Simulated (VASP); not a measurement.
# ZrS2 in VASP: single point with PBE+D3(BJ)

Aim: the single point of ZrS2 with PBE+D3(BJ).

All numbers are computed with VASP 6.6.1; they aren't measurements. Logs are shortened: lines on timing, memory, paths and dates and some standing lists are left out, and cuts for length are marked.

## (1) The cell of the first run

The cell holds a slab with vacuum, 3 atoms: a = 3.701 Å, b = 3.701 Å, c = 24.260 Å, α = 90.00°, β = 90.00°, γ = 120.00°.

## (2) Single point, PBE+D3(BJ)

Contents of INCAR:

```
SYSTEM = ZrS2
PREC     = Accurate       ! precision mode
ENCUT    = 400            ! plane-wave cutoff, eV
EDIFF    = 1E-6           ! SCF threshold, eV
ISMEAR   = 0              ! smearing method
SIGMA    = 0.04           ! smearing width, eV
LREAL    = .False.        ! projectors in reciprocal space
LASPH    = .True.         ! aspherical terms in the spheres
NELM     = 120            ! most SCF steps
ALGO     = Normal         ! electronic algorithm
ISIF     = 2              ! what is computed and relaxed
LWAVE    = .False.        ! write WAVECAR
LCHARG   = .True.         ! write CHGCAR
LDIPOL   = .True.       
IDIPOL   = 3            
DIPOL    = 0.5 0.5 0.376
GGA      = PE             ! functional
IVDW     = 12             ! dispersion correction
LELF     = .True.         ! ELF
LVHAR    = .True.       
LVACPOTAV= .True.       
NBANDS   = 19             ! bands
GGA_COMPAT= .False.      
NELMDL   = -8
```

Contents of KPOINTS:

```
regular mesh
0
Gamma
  12 12 1
  0 0 0
```

Contents of POSCAR:

```
ZrS2
1.0
    3.7013407133      0.0000000000      0.0000000000
   -1.8506703566      3.2054550858      0.0000000000
    0.0000000000      0.0000000000     24.2600000000
S Zr
2 1
Direct
    0.3333333333      0.6666666667      0.3166822444
    0.6666666667      0.3333333333      0.4347552431
    0.0000000000      0.0000000000      0.3757233772
```

Potentials or basis: VASP PAW PBE potentials, release 64 (S, Zr_sv).

On the command line:

```sh
> cat potpaw_PBE.64/S/POTCAR potpaw_PBE.64/Zr_sv/POTCAR > POTCAR
> mpirun -np 1 vasp_std > vasp.out
```

OUTCAR:

```text
SYSTEM = ZrS2
   PREC = Accurate
   ENCUT = 400
   EDIFF = 1E-6
   ISMEAR = 0
   LREAL = .False.
   LASPH = .True.
   NELM = 120
   ISIF = 2
   GGA = PE
   IVDW = 12
   NELMDL = -8
 IVDW          = 12

 ion  position               nearest neighbor table
   1  0.333  0.667  0.317-   3 2.57   3 2.57   3 2.57
   2  0.667  0.333  0.435-   3 2.57   3 2.57   3 2.57
   3  0.000  0.000  0.376-   2 2.57   2 2.57   2 2.57   1 2.57   1 2.57   1 2.57

  LATTYP: Found a hexagonal cell.
 ALAT       =     3.7013407133
 C/A-ratio  =     6.5543817441

  Lattice vectors:

 A1 = (   3.7013407133,   0.0000000000,   0.0000000000)
 A2 = (  -1.8506703566,   3.2054550858,   0.0000000000)
 A3 = (   0.0000000000,   0.0000000000,  24.2600000000)

Analysis of symmetry for initial positions (statically):
=====================================================================
 Subroutine PRICEL returns:
 Original cell was already a primitive cell.

 Routine SETGRP: Setting up the symmetry group for a
 hexagonal supercell.

 Subroutine GETGRP returns: Found 12 space group operations
 (whereof  6 operations were pure point group operations)
 out of a pool of 24 trial point group operations.

The static configuration has the point symmetry C_3v.
 The point group associated with its full space group is D_3d.

Analysis of symmetry for dynamics (positions and initial velocities):
=====================================================================
 Subroutine PRICEL returns:
 Original cell was already a primitive cell.

 Routine SETGRP: Setting up the symmetry group for a
 hexagonal supercell.

 Subroutine GETGRP returns: Found 12 space group operations
 (whereof  6 operations were pure point group operations)
 out of a pool of 24 trial point group operations.

The dynamic configuration has the point symmetry C_3v.
 The point group associated with its full space group is D_3d.

 Subroutine INISYM returns: Found 12 space group operations
 (whereof  6 operations are pure point group operations),
 and found     1 'primitive' translations

----------------------------------------------------------------------------------------

                                     Primitive cell

  volume of cell :     287.8323

  direct lattice vectors                    reciprocal lattice vectors
     3.701340713  0.000000000  0.000000000     0.270172372  0.155984092  0.000000000
    -1.850670357  3.205455086  0.000000000     0.000000000  0.311968183  0.000000000
     0.000000000  0.000000000 24.260000000     0.000000000  0.000000000  0.041220115

  length of vectors
     3.701340713  3.701340713 24.260000000     0.311968183  0.311968183  0.041220115

  position of ions in fractional coordinates (direct lattice)
     0.333333333  0.666666667  0.316682244
     0.666666667  0.333333333  0.434755243
     0.000000000  0.000000000  0.375723377

  ion indices of the primitive-cell ions
   primitive index   ion index
                 1           1
                 2           2
                 3           3

----------------------------------------------------------------------------------------

 KPOINTS: regular mesh

Automatic generation of k-mesh.
 Grid dimensions read from file:
 generate k-points for:   12   12    1

 Generating k-lattice:

  Cartesian coordinates                     Fractional coordinates (reciprocal lattice)
     0.022514364  0.012998674  0.000000000     0.083333333  0.000000000  0.000000000
     0.000000000  0.025997349  0.000000000     0.000000000  0.083333333  0.000000000
     0.000000000  0.000000000  0.041220115     0.000000000  0.000000000  1.000000000

  Length of vectors
     0.025997349  0.025997349  0.041220115

  Shift w.r.t. Gamma in fractional coordinates (k-lattice)
     0.000000000  0.000000000  0.000000000

 Subroutine IBZKPT returns following result:
 ===========================================

 Found     19 irreducible k-points:

 Following reciprocal coordinates:
            Coordinates               Weight
  0.000000  0.000000  0.000000      1.000000
  0.083333  0.000000  0.000000      6.000000
  0.166667  0.000000  0.000000      6.000000
  0.250000 -0.000000  0.000000      6.000000
  0.333333  0.000000  0.000000      6.000000
  0.416667  0.000000  0.000000      6.000000
[... 11 lines left out ...]
  0.333333  0.250000  0.000000     12.000000
  0.333333  0.333333  0.000000      2.000000
   k-points           NKPTS =     19   k-points in BZ     NKDIM =     19   number of bands    NBANDS=     19
   number of dos      NEDOS =    301   number of ions     NIONS =      3
   total plane-waves  NPLWV =  92160
   dimension x,y,z NGX =    24 NGY =   24 NGZ =  160
   dimension x,y,z NGXF=    48 NGYF=   48 NGZF=  320
   ions per type =               2   1
   NGX,Y,Z   is equivalent  to a cutoff of  10.78, 10.78, 10.96 a.u.
   NGXF,Y,Z  is equivalent  to a cutoff of  21.56, 21.56, 21.93 a.u.
 SYSTEM =  ZrS2
   PREC   = accura    normal or accurate (medium, high low for compatibility)
   ISTART =      0    job   : 0-new  1-cont  2-samecut
   ICHARG =      2    charge: 1-file 2-atom 10-const
   ISPIN  =      1    spin polarized calculation?
   LNONCOLLINEAR =      F non collinear calculations
   LSORBIT =      F    spin-orbit coupling
   LASPH  =      T    aspherical Exc in radial PAW
   ENCUT  =  400.0 eV  29.40 Ry    5.42 a.u.   6.04  6.04 39.56*2*pi/ulx,y,z
   NELM   =    120;   NELMIN=  2; NELMDL= -8     # of ELM steps
   EDIFF  = 0.1E-05   stopping-criterion for ELM
   LREAL  =      F    real-space projection
   EDIFFG = 0.1E-04   stopping-criterion for IOM
   NSW    =      0    number of steps for IOM
   IBRION =     -1    ionic relax: 0-MD 1-quasi-New 2-CG
   NFREE  =      0    steps in history (QN), initial steepest desc. (CG)
   ISIF   =      2    stress and relaxation
   ISYM   =      2    0-nonsym 1-usesym 2-fastsym
   POTIM  = 0.5000    time-step for ionic-motion
   TEBEG  =    0.0;   TEEND  =   0.0 temperature during run
   PSTRESS=    0.0 pullay stress
   NELECT =      24.0000    total number of electrons
   NUPDOWN=      -1.0000    fix difference up-down
   EMIN   =  10.00;   EMAX   =-10.00  energy-range for DOS
   EFERMI =   0.00;   METHOD = LEGACY
   ISMEAR =     0;   SIGMA  =   0.04  broadening in eV -4-tet -1-fermi 0-gaus
   EFERMI_NEDOS =   21; number of points for ismear=-14 and -15
   IALGO  =     38    algorithm
   IMIX   =      4    mixing-type and parameters
     AMIX     =   0.40;   BMIX     =  1.00
     AMIX_MAG =   1.60;   BMIX_MAG =  1.00
  volume/ion in A,a.u.               =      95.94       647.46
  Fermi-wavevector in a.u.,A,eV,Ry     =   0.715207  1.351546  6.959676  0.511522
  Thomas-Fermi vector in A             =   1.803308
   LORBIT       =      0    0 simple, 1 ext, 2 COOP (PROOUT), +10 PAW based schemes
   GGA     = PE    functional components
   LHFCALC =     F    Hartree Fock is set to
   AEXX    =    0.0000 exact exchange contribution
   IVDW    =    12    specifies the selected vdW correction
   LEPSILON=     F    determine dielectric tensor
   LRPA    =     F    only Hartree local field effects (RPA)
 non-spin polarized calculation
 Gauss-broadening in eV      SIGMA  =   0.04
  energy-cutoff  :      400.00
  volume of cell :      287.83
 maximum number of plane-waves:      5304
   NGX = 13   NGY = 13   NGZ = 79

 dipolmoment           0.000000      0.000000     -0.000001 electrons x Angstroem

 number of electron      24.0000000 magnetization

 dipolmoment           0.000000      0.000000      0.001533 electrons x Angstroem

 Free energy of the ion-electron system (eV)
  ---------------------------------------------------
  ext. energy  EPLUGINS =         0.00000000
  ---------------------------------------------------
  free energy    TOTEN  =       -21.43138599 eV

  energy without entropy =      -21.43138599  energy(sigma->0) =      -21.43138599

 E-fermi :  -3.5891     XC(G=0):  -2.6881

 val. band max:       -3.8925563088   @ k =   0.0000   0.0000   0.0000
 cond. band min:      -2.6211917136   @ k =   0.5000  -0.0000   0.0000
 fundamental gap:      1.2713645952
 Fermi energy:        -3.5891389630

 k-point     1 :       0.0000    0.0000    0.0000
  band No.  band energies     occupation
      1     -52.7676      2.00000
      2     -30.8229      2.00000
      3     -30.6753      2.00000
      4     -30.6753      2.00000
      5     -16.2007      2.00000
      6     -15.0405      2.00000
[... 11 lines left out ...]
     18       1.6720      0.00000
     19       2.2001      0.00000

 k-point     2 :       0.0833    0.0000    0.0000
  band No.  band energies     occupation
      1     -52.7665      2.00000
      2     -30.8194      2.00000
      3     -30.6917      2.00000
      4     -30.6788      2.00000
      5     -16.1322      2.00000
      6     -15.0529      2.00000
[... 11 lines left out ...]
     18       1.8739      0.00000
     19       2.3480      0.00000

 k-point     3 :       0.1667    0.0000    0.0000
  band No.  band energies     occupation
      1     -52.7634      2.00000
      2     -30.8100      2.00000
      3     -30.7362      2.00000
      4     -30.6884      2.00000
      5     -15.9417      2.00000
      6     -15.0852      2.00000
[... 11 lines left out ...]
     18       2.3543      0.00000
     19       2.7074      0.00000

 k-point     4 :       0.2500   -0.0000    0.0000
  band No.  band energies     occupation
      1     -52.7592      2.00000
      2     -30.8017      2.00000
      3     -30.7914      2.00000
      4     -30.7015      2.00000
      5     -15.6787      2.00000
      6     -15.1181      2.00000
[... 297 lines left out ...]
     18       4.1494      0.00000
     19       4.3183      0.00000

 k-point    18 :       0.3333    0.2500    0.0000
  band No.  band energies     occupation
      1     -52.7494      2.00000
      2     -30.8694      2.00000
      3     -30.7997      2.00000
      4     -30.7658      2.00000
      5     -15.1576      2.00000
      6     -15.0193      2.00000
[... 11 lines left out ...]
     18       4.3218      0.00000
     19       4.6477      0.00000

 k-point    19 :       0.3333    0.3333    0.0000
  band No.  band energies     occupation
      1     -52.7488      2.00000
      2     -30.8394      2.00000
      3     -30.8394      2.00000
      4     -30.7643      2.00000
      5     -15.0749      2.00000
      6     -15.0657      2.00000
[... 11 lines left out ...]
     18       4.8208      0.00000
     19       5.1718      0.00000

------------------------ aborting loop because EDIFF is reached ----------------------------------------

 vacuum level on the upper side and lower side of the slab       (xc-potential included)        -0.114        -0.124

 Edisp (eV)   -0.71809

 E8    (eV) :    -0.3258

  FORCE on cell =-STRESS in cart. coord.  units (eV):
  Direction    XX          YY          ZZ          XY          YZ          ZX
  --------------------------------------------------------------------------------------
  -------------------------------------------------------------------------------------
  Total      -0.94562    -0.94562     0.03376    -0.00000     0.00000     0.00000
  in kB      -5.26367    -5.26367     0.18790    -0.00000     0.00000     0.00000
  external pressure =       -3.45 kB  Pullay stress =        0.00 kB

 VOLUME and BASIS-vectors are now :
 -----------------------------------------------------------------------------
  energy-cutoff  :      400.00
  volume of cell :      287.83
      direct lattice vectors                 reciprocal lattice vectors
     3.701340713  0.000000000  0.000000000     0.270172372  0.155984092  0.000000000
    -1.850670357  3.205455086  0.000000000     0.000000000  0.311968183  0.000000000
     0.000000000  0.000000000 24.260000000     0.000000000  0.000000000  0.041220115

 POSITION                                       TOTAL-FORCE (eV/Angst)
 -----------------------------------------------------------------------------------
     -0.00000      2.13697      7.68271         0.000000      0.000000     -0.027574
      1.85067      1.06849     10.54716        -0.000000      0.000000      0.027574
      0.00000      0.00000      9.11505        -0.000000      0.000000      0.000000
 -----------------------------------------------------------------------------------
    total drift:                                0.000000     -0.000000      0.213785

  FREE ENERGIE OF THE ION-ELECTRON SYSTEM (eV)
  ---------------------------------------------------
  free  energy   TOTEN  =       -22.1494762923 eV

  energy  without entropy=      -22.1494762923  energy(sigma->0) =      -22.14947629

 vacuum level on the upper side and lower side of the slab         2.606         2.583
```

Run time: 1.9 min. Hardware: 1 thread of Intel Xeon 8481C, shared host; peak memory 0.32 GiB.

Results:

```yaml
Free_energy: -22.1495 eV
Largest_force: 0.028 eV/Å
Band_gap_on_the_k_mesh: 1.27 eV (least direct gap 1.70 eV)
Dispersion_energy_per_atom: -0.239 eV
Ionisation_potential_of_the_upper_face: 6.50 eV
```

Forces in eV/Å, atoms in the order of the input:
```
S    0.000  0.000 -0.028
S    0.000  0.000  0.028
Zr   0.000  0.000  0.000
```
